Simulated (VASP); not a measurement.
## Al2Cu: single point with PBEsol+D3(BJ)

The system is Al2Cu.

```
Cu Al
1.0
    -2.96470    2.96470    2.38948
     2.96470   -2.96470    2.38948
     2.96470    2.96470   -2.38948
Cu Al
2 4
Direct
  0.25000 0.25000 0.00000
  0.75000 0.75000 0.00000
  0.34139 0.15861 0.50000
  0.84139 0.34139 0.18278
  0.65861 0.84139 0.50000
  0.15861 0.65861 0.81722
```

```
Program                : VASP 6.6.1
Task                   : single point
Functional             : PBEsol
Dispersion             : D3(BJ)
Potentials or basis    : VASP PAW PBE potentials, release 64 (Cu, Al)
Cutoff                 : 520 eV
k mesh                 : 7 × 7 × 7
Occupations            : fermi-dirac, width 0.05 eV
Spin                   : no spin polarisation
Dipole correction      : no
Further INCAR settings : ALGO = Normal; EDIFF = 1e-06; NBANDS = 26
```

The pressure is -0.6 GPa and the band gap on the k mesh is zero (bands 17 and 18 overlap by 3.75 eV). The dispersion energy per atom is -0.395 eV.

Levels at points of the mesh, in eV from the Fermi level:
```tsv
k point	band 13	band 14	band 15	band 16	band 17	band 18	band 19	band 20	band 21	band 22
(0.00, 0.00, 0.00)	-3.18	-2.14	-1.59	-1.41	-1.41	-0.99	-0.22	-0.10	1.52	1.52
```

It took 75 s on 1 thread of Intel(R) Xeon(R) Platinum 8488C (Sapphire Rapids), with other jobs on the host, peak memory 0.25 GiB.

Caveat: three body term missing; the PAW data sets were made with another functional, which shifts forces and pressure a little.
